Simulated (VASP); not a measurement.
Here is a VASP 6.6.1 calculation.

INCAR

```
SYSTEM = MgO2
PREC = Accurate
ENCUT = 600
EDIFF = 1E-6
ISMEAR = 0
SIGMA = 0.1
LREAL = .FALSE.
LASPH = .TRUE.
NELM = 120
ALGO = Normal
ISIF = 2
LWAVE = .FALSE.
LCHARG = .FALSE.
GGA = PS
NBANDS = 23
GGA_COMPAT = .FALSE.
```

File KPOINTS:

```
Automatic mesh
0
G
  6 6 6
  0 0 0
```

POSCAR

```
MgO2
1.0
   -2.2358364300      2.2358364300      2.5899110000
    2.2358364300     -2.2358364300      2.5899110000
    2.2358364300      2.2358364300     -2.5899110000
Mg O
2 4
Direct
    0.2500000000      0.2500000000      0.0000000000
    0.7500000000      0.7500000000      0.0000000000
    0.1151000000      0.6151000000      0.7302000000
    0.6151000000      0.8849000000      0.5000000000
    0.8849000000      0.3849000000      0.2698000000
    0.3849000000      0.1151000000      0.5000000000
```

Potentials or basis: VASP PAW PBE potentials, release 64 (Mg, O).

Command:

```bash
$ cat potpaw_PBE.64/Mg/POTCAR potpaw_PBE.64/O/POTCAR > POTCAR
$ mpirun -np 1 vasp_std > vasp.out
```

(1) Estimate the band gap on the k mesh.

(2) Estimate the largest force.

(3) Predict the pressure.

Answers

(1) 3.15 eV (least direct gap 3.94 eV).

(2) 0.876 eV/Å.

(3) -0.8 GPa.

Caveat: the stress differs along the axes, from -8 to 14 GPa; the PAW data sets were made with another functional, which shifts forces and pressure a little.

Timing: the PBEsol single point behind this (6 atoms in its input) needed 76 s (wall time) on one MPI rank of Intel Xeon 8481C. The host was shared with other jobs, which can slow a run.
